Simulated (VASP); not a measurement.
Input of a VASP 6.6.1 run:

File POSCAR:

```
CaC2
1.0
    3.8788986845      0.0000000000      0.0000000000
   -1.9394493422      3.3592247995      0.0000000000
    0.0000000000      0.0000000000     11.6051699329
Ca C
3 6
Direct
    0.0000000000      0.0000000000      0.0000000000
    0.6666666667      0.3333333333      0.3333333333
    0.3333333333      0.6666666667      0.6666666667
    0.6666666662      0.3333333338      0.8869816128
    0.6666666671      0.3333333329      0.7796850538
    0.3333333329      0.6666666671      0.2203149462
    0.3333333338      0.6666666662      0.1130183872
   -0.0000000004      0.0000000004      0.5536482795
    0.0000000004     -0.0000000004      0.4463517205
```

Contents of INCAR.step1:

```
SYSTEM = CaC2
PREC = Accurate
ENCUT = 660
ISMEAR = 0
SIGMA = 0.02
LREAL = .FALSE.
LASPH = .TRUE.
NELM = 120
NBANDS = 37
GGA = PE
ALGO = Normal
EDIFF = 1E-5
LWAVE = .TRUE.
LCHARG = .FALSE.
GGA_COMPAT = .FALSE.
```

Contents of INCAR.step2:

```
SYSTEM = CaC2
PREC = Accurate
ENCUT = 660
EDIFF = 1E-6
ISMEAR = 0
SIGMA = 0.02
LREAL = .FALSE.
LASPH = .TRUE.
NELM = 120
ALGO = Normal
ISIF = 2
LWAVE = .FALSE.
LCHARG = .FALSE.
METAGGA = R2SCAN
LMIXTAU = .TRUE.
NBANDS = 37
ISTART = 1
GGA_COMPAT = .FALSE.
```

KPOINTS

```
Automatic mesh
0
G
  9 9 2
  0 0 0
```

Potentials or basis: VASP PAW PBE potentials, release 64 (Ca_sv, C).

Launch:

```bash
$ cat potpaw_PBE.64/Ca_sv/POTCAR potpaw_PBE.64/C/POTCAR > POTCAR
$ cp INCAR.step1 INCAR
$ mpirun -np 1 vasp_std > vasp.out
$ cp INCAR.step2 INCAR
$ mpirun -np 1 vasp_std > vasp.out
```

**Question.** What does it give for the pressure?

**Answer.** 0.8 GPa.

**Question.** Predict the largest force.

**Answer.** 0.151 eV/Å.

Forces on the atoms (eV/Å):
```
Ca   0.000  0.000  0.000
Ca   0.000  0.000  0.000
Ca   0.000  0.000  0.000
C    0.000  0.000  0.151
C    0.000  0.000 -0.151
C    0.000  0.000  0.151
C    0.000  0.000 -0.151
C    0.000  0.000  0.151
C    0.000  0.000 -0.151
```

Caveat: the cell differs from its parent crystal (uniaxial strain along c: -1.5 %, then relaxed in part); the PAW data sets were made with another functional, which shifts forces and pressure a little.

The r2SCAN single point behind this (9 atoms in its input) took 31 min of wall time on one MPI rank of virtual AMD Turin. The host was shared with other jobs, which can slow a run.
